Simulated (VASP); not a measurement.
# ScHO2 (Pnma) in VASP: electric field gradients with r2SCAN

Aim: the electric field gradients of ScHO2 with r2SCAN.

Everything below comes from runs of VASP 6.6.1. Logs are shortened: lines on timing, memory, paths and dates and some standing lists are left out, and cuts for length are marked.

## Step 1: The cell of the first run

Symmetry: Pnma, No. 62, orthorhombic system. The conventional cell has a = 10.315 Å, b = 3.220 Å, c = 4.767 Å, α = 90.00°, β = 90.00°, γ = 90.00°. Within 2.9 Å of Sc (site symmetry m) lie 6 O at 2.06 to 2.22 Å and 4 H at 2.72 to 2.86 Å. H (site symmetry m) has 1 O at 0.99 Å within 1.3 Å. O (site symmetry m) has 1 H at 1.76 Å and 3 Sc at 2.06 Å within 2.3 Å. O (site symmetry m) has 1 H at 0.99 Å within 1.3 Å.

## Step 2: Electric field gradients, r2SCAN

File POSCAR:

```
ScHO2
1.0
   10.3150353600      0.0000000000      0.0000000000
    0.0000000000      3.2195927900      0.0000000000
    0.0000000000      0.0000000000      4.7673393000
Sc H O
4 4 8
Direct
    0.3557275100      0.2500000000      0.4275576400
    0.8557275100      0.2500000000      0.0724423600
    0.6442724900      0.7500000000      0.5724423600
    0.1442724900      0.7500000000      0.9275576400
    0.5925305100      0.2500000000      0.1139774800
    0.0925305100      0.2500000000      0.3860225200
    0.4074694900      0.7500000000      0.8860225200
    0.9074694900      0.7500000000      0.6139774800
    0.6941417800      0.2500000000      0.8185715300
    0.1941417800      0.2500000000      0.6814284700
    0.3058582200      0.7500000000      0.1814284700
    0.8058582200      0.7500000000      0.3185715300
    0.5597511800      0.2500000000      0.3089907000
    0.0597511800      0.2500000000      0.1910093000
    0.4402488200      0.7500000000      0.6910093000
    0.9402488200      0.7500000000      0.8089907000
```

File INCAR.step1:

```
SYSTEM = ScHO2
ALGO = Normal
EDIFF = 1E-4
ENCUT = 520
GGA = PE
ISMEAR = -1
LASPH = .TRUE.
LCHARG = .FALSE.
LREAL = Auto
LWAVE = .TRUE.
NBANDS = 62
NELM = 60
PREC = Accurate
SIGMA = 0.02
```

File INCAR.step2:

```
SYSTEM = ScHO2
ALGO = Normal
EDIFF = 1E-8
ENCUT = 520
ISIF = 2
ISMEAR = -1
ISTART = 1
LASPH = .TRUE.
LCHARG = .FALSE.
LEFG = .TRUE.
LMIXTAU = .TRUE.
LREAL = Auto
LWAVE = .FALSE.
METAGGA = R2SCAN
NBANDS = 62
NELM = 60
PREC = Accurate
SIGMA = 0.02
```

File KPOINTS:

```
k-points
0
G
  2 6 4
  0 0 0
```

Potentials or basis: VASP PAW PBE potentials, release 64 (Sc_sv, H, O).

Command:

```bash
$ cat potpaw_PBE.64/Sc_sv/POTCAR potpaw_PBE.64/H/POTCAR potpaw_PBE.64/O/POTCAR > POTCAR
$ cp INCAR.step1 INCAR
$ mpirun -np 1 vasp_std > vasp.out
$ cp INCAR.step2 INCAR
$ mpirun -np 1 vasp_std > vasp.out
```

OUTCAR:

```text
SYSTEM = ScHO2
   EDIFF = 1E-8
   ENCUT = 520
   ISIF = 2
   ISMEAR = -1
   ISTART = 1
   LASPH = .TRUE.
   LREAL = Auto
   METAGGA = R2SCAN
   NELM = 60
   PREC = Accurate

 ion  position               nearest neighbor table
   1  0.356  0.250  0.428-  11 2.06  11 2.06  10 2.06  13 2.18  15 2.22  15 2.22
   2  0.856  0.250  0.072-  12 2.06  12 2.06   9 2.06  14 2.18  16 2.22  16 2.22
   3  0.644  0.750  0.572-   9 2.06   9 2.06  12 2.06  15 2.18  13 2.22  13 2.22
   4  0.144  0.750  0.928-  10 2.06  10 2.06  11 2.06  16 2.18  14 2.22  14 2.22
   5  0.593  0.250  0.114-  13 0.99
   6  0.093  0.250  0.386-  14 0.99
   7  0.407  0.750  0.886-  15 0.99
   8  0.907  0.750  0.614-  16 0.99
   9  0.694  0.250  0.819-   3 2.06   3 2.06   2 2.06
  10  0.194  0.250  0.681-   4 2.06   4 2.06   1 2.06
  11  0.306  0.750  0.181-   1 2.06   1 2.06   4 2.06
  12  0.806  0.750  0.319-   2 2.06   2 2.06   3 2.06
  13  0.560  0.250  0.309-   5 0.99   1 2.18   3 2.22   3 2.22
  14  0.060  0.250  0.191-   6 0.99   2 2.18   4 2.22   4 2.22
  15  0.440  0.750  0.691-   7 0.99   3 2.18   1 2.22   1 2.22
  16  0.940  0.750  0.809-   8 0.99   4 2.18   2 2.22   2 2.22

  LATTYP: Found a simple orthorhombic cell.
 ALAT       =     3.2195927900
 B/A-ratio  =     1.4807274121
 C/A-ratio  =     3.2038322958

  Lattice vectors:

 A1 = (   0.0000000000,   3.2195927900,   0.0000000000)
 A2 = (   0.0000000000,   0.0000000000,   4.7673393000)
 A3 = (  10.3150353600,   0.0000000000,   0.0000000000)

Analysis of symmetry for initial positions (statically):
=====================================================================
 Subroutine PRICEL returns:
 Original cell was already a primitive cell.

 Routine SETGRP: Setting up the symmetry group for a
 simple orthorhombic supercell.

 Subroutine GETGRP returns: Found  8 space group operations
 (whereof  2 operations were pure point group operations)
 out of a pool of  8 trial point group operations.

The static configuration has the point symmetry S_2 .
 The point group associated with its full space group is D_2h.

Analysis of symmetry for dynamics (positions and initial velocities):
[... 1708 lines left out ...]

  FORCE on cell =-STRESS in cart. coord.  units (eV):
  Direction    XX          YY          ZZ          XY          YZ          ZX
  --------------------------------------------------------------------------------------
  -------------------------------------------------------------------------------------
  Total        0.1608053      0.0623295      0.1092912      0.0000000      0.0000000      0.0000000
  in kB        1.6272830      0.6307491      1.1059816      0.0000000      0.0000000      0.0000000
  external PRESSURE =       1.1213379 kB  Pullay stress =       0.0000000 kB

 VOLUME and BASIS-vectors are now :
 -----------------------------------------------------------------------------
  energy-cutoff  :      520.00
  volume of cell :      158.32
      direct lattice vectors                 reciprocal lattice vectors
    10.315035360  0.000000000  0.000000000     0.096945863  0.000000000  0.000000000
     0.000000000  3.219592790  0.000000000     0.000000000  0.310598285  0.000000000
     0.000000000  0.000000000  4.767339300     0.000000000  0.000000000  0.209760610

 POSITION                                       TOTAL-FORCE (eV/Angst)
 -----------------------------------------------------------------------------------
      3.66934      0.80490      2.03831        -0.020172     -0.000000     -0.000568
      8.82686      0.80490      0.34536        -0.020172      0.000000      0.000568
      6.64569      2.41469      2.72903         0.020172      0.000000      0.000568
      1.48818      2.41469      4.42198         0.020172      0.000000     -0.000568
      6.11197      0.80490      0.54337        -0.008064      0.000000     -0.003199
      0.95446      0.80490      1.84030        -0.008064      0.000000      0.003199
[... 8 lines left out ...]
      4.54118      2.41469      3.29428        -0.002890      0.000000      0.001173
      9.69870      2.41469      3.85673        -0.002890     -0.000000     -0.001173
 -----------------------------------------------------------------------------------
    total drift:                                0.000000      0.000000      0.000000

  FREE ENERGIE OF THE ION-ELECTRON SYSTEM (eV)
  ---------------------------------------------------
  free  energy   TOTEN  =      -152.2375626577 eV

  energy  without entropy=     -152.2375626577  energy(sigma->0) =     -152.23756266

 Electric field gradients (V/A^2)
---------------------------------------------------------------------
 ion       V_xx      V_yy      V_zz      V_xy      V_xz      V_yz
---------------------------------------------------------------------
   1       6.113   -19.644    13.531    -0.000    10.264    -0.000
   2       6.113   -19.644    13.531    -0.000   -10.264    -0.000
   3       6.113   -19.644    13.531     0.000    10.264    -0.000
   4       6.113   -19.644    13.531    -0.000   -10.264    -0.000
   5     -10.801   -16.221    27.021     0.000   -14.425    -0.000
   6     -10.801   -16.221    27.021     0.000    14.425     0.000
[... 8 lines left out ...]
  15     -32.113   -47.084    79.197    -0.000   -39.566    -0.000
  16     -32.113   -47.084    79.197     0.000    39.566     0.000
---------------------------------------------------------------------

 Electric field gradients after diagonalization (V/A^2)
 (convention: |V_zz| > |V_xx| > |V_yy|)
----------------------------------------------------------------------
 ion       V_xx      V_yy      V_zz     asymmetry (V_yy - V_xx)/ V_zz
----------------------------------------------------------------------
   1     -19.644    -1.092    20.736       0.895
   2     -19.644    -1.092    20.736       0.895
   3     -19.644    -1.092    20.736       0.895
   4     -19.644    -1.092    20.736       0.895
   5     -16.221   -15.674    31.895       0.017
   6     -16.221   -15.674    31.895       0.017
[... 8 lines left out ...]
  15     -47.084   -44.744    91.828       0.025
  16     -47.084   -44.744    91.828       0.025
----------------------------------------------------------------------

           NMR quadrupolar parameters

 Cq : quadrupolar parameter    Cq=e*Q*V_zz/h
 eta: asymmetry parameters     (V_yy - V_xx)/ V_zz
 Q  : nuclear electric quadrupole moment in mb (millibarn)
----------------------------------------------------------------------
 ion       Cq(MHz)       eta       Q (mb)
----------------------------------------------------------------------
   1       0.050       0.895       1.000
   2       0.050       0.895       1.000
   3       0.050       0.895       1.000
   4       0.050       0.895       1.000
   5       0.077       0.017       1.000
   6       0.077       0.017       1.000
[... 8 lines left out ...]
  15       0.222       0.025       1.000
  16       0.222       0.025       1.000
----------------------------------------------------------------------
```

OSZICAR.step1:

```text
N       E                     dE             d eps       ncg     rms          rms(c)
DAV:   1     0.179689846408E+04    0.17969E+04   -0.44043E+04  2976   0.168E+03
DAV:   2     0.237400622186E+03   -0.15595E+04   -0.15152E+04  3072   0.617E+02
DAV:   3    -0.113402087903E+03   -0.35080E+03   -0.33247E+03  4584   0.269E+02
DAV:   4    -0.143220781635E+03   -0.29819E+02   -0.29566E+02  4800   0.971E+01
DAV:   5    -0.144151001330E+03   -0.93022E+00   -0.92548E+00  4800   0.232E+01    0.334E+01
DAV:   6    -0.119697905356E+03    0.24453E+02   -0.11522E+02  4730   0.663E+01    0.127E+01
DAV:   7    -0.120125322036E+03   -0.42742E+00   -0.91765E+00  4776   0.193E+01    0.813E+00
DAV:   8    -0.120099440622E+03    0.25881E-01   -0.27521E+00  4202   0.821E+00    0.277E+00
DAV:   9    -0.119951249186E+03    0.14819E+00   -0.60644E-01  4848   0.416E+00    0.740E-01
DAV:  10    -0.119955068762E+03   -0.38196E-02   -0.14902E-01  4624   0.237E+00    0.560E-01
DAV:  11    -0.119952823722E+03    0.22450E-02   -0.29311E-02  4656   0.115E+00    0.202E-01
DAV:  12    -0.119953921735E+03   -0.10980E-02   -0.11915E-02  4452   0.707E-01    0.236E-01
DAV:  13    -0.119953074252E+03    0.84748E-03   -0.43779E-03  4464   0.382E-01    0.565E-02
DAV:  14    -0.119953252706E+03   -0.17845E-03   -0.97629E-04  3394   0.179E-01    0.706E-02
DAV:  15    -0.119953192424E+03    0.60282E-04   -0.23951E-04  2608   0.145E-01
   1 F= -.11995319E+03 E0= -.11995319E+03  d E =-.182523E-10
```

It took 16 min on 1 thread of Intel Xeon Platinum 8488C (Sapphire Rapids), shared host; peak memory 0.34 GiB.

What came out:

| Quantity | Value |
| --- | --- |
| Free energy | -152.2376 eV |
| Pressure | 0.1 GPa |
| Largest force | 0.020 eV/Å |
| Band gap on the k mesh | 5.21 eV (least direct gap 5.24 eV) |
| Largest electric field gradient by atom | Sc +20.7; H +31.9; O +7.6, +91.8 (each value once) V/Å² |

Forces on the atoms (eV/Å):
```
Sc  -0.020  0.000 -0.001
Sc  -0.020  0.000  0.001
Sc   0.020  0.000  0.001
Sc   0.020  0.000 -0.001
H   -0.008  0.000 -0.003
H   -0.008  0.000  0.003
H    0.008  0.000  0.003
H    0.008  0.000 -0.003
O   -0.010  0.000 -0.006
O   -0.010  0.000  0.006
O    0.010  0.000  0.006
O    0.010  0.000 -0.006
O    0.003  0.000 -0.001
O    0.003  0.000  0.001
O   -0.003  0.000  0.001
O   -0.003  0.000 -0.001
```

Levels at points of the mesh, in eV from the valence-band top:
```tsv
k point	band 44	band 45	band 46	band 47	band 48	band 49	band 50	band 51	band 52	band 53
(0.00, 0.00, 0.00)	-0.78	-0.35	-0.30	-0.28	0.00	5.24	5.29	5.53	5.65	5.91
(0.50, 0.00, 0.00)	-0.81	-0.52	-0.52	-0.14	-0.14	5.32	5.32	5.51	5.51	6.04
(0.00, 0.50, 0.00)	-0.85	-0.58	-0.58	-0.57	-0.57	5.21	5.21	5.50	5.50	6.41
(0.50, 0.50, 0.00)	-1.21	-0.57	-0.57	-0.57	-0.57	5.36	5.36	5.36	5.36	6.49
(0.00, 0.00, 0.50)	-0.81	-0.65	-0.65	-0.33	-0.33	5.42	5.42	5.49	5.49	6.22
(0.50, 0.00, 0.50)	-0.80	-0.53	-0.53	-0.33	-0.33	5.27	5.27	5.63	5.63	6.24
(0.00, 0.50, 0.50)	-0.96	-0.52	-0.52	-0.51	-0.51	5.64	5.64	5.88	5.88	6.02
(0.50, 0.50, 0.50)	-1.08	-0.53	-0.53	-0.53	-0.53	5.69	5.69	5.69	5.69	6.17
```

Electric field gradients, principal values (V/Å²):
```tsv
atom	least	middle	greatest (by size)
1 Sc	-1.092	-19.644	20.736
2 Sc	-1.092	-19.644	20.736
3 Sc	-1.092	-19.644	20.736
4 Sc	-1.092	-19.644	20.736
5 H	-15.674	-16.221	31.895
6 H	-15.674	-16.221	31.895
7 H	-15.674	-16.221	31.895
8 H	-15.674	-16.221	31.895
9 O	-2.916	-4.647	7.562
10 O	-2.916	-4.647	7.562
11 O	-2.916	-4.647	7.562
12 O	-2.916	-4.647	7.562
13 O	-44.744	-47.084	91.828
14 O	-44.744	-47.084	91.828
15 O	-44.744	-47.084	91.828
16 O	-44.744	-47.084	91.828
```

Caveat: without QUAD_EFG the Cq values of the log hold for a quadrupole moment of 1 mb, not for the nuclei; the PAW data sets were made with another functional, which shifts forces and pressure a little. A k mesh can miss the band edges.
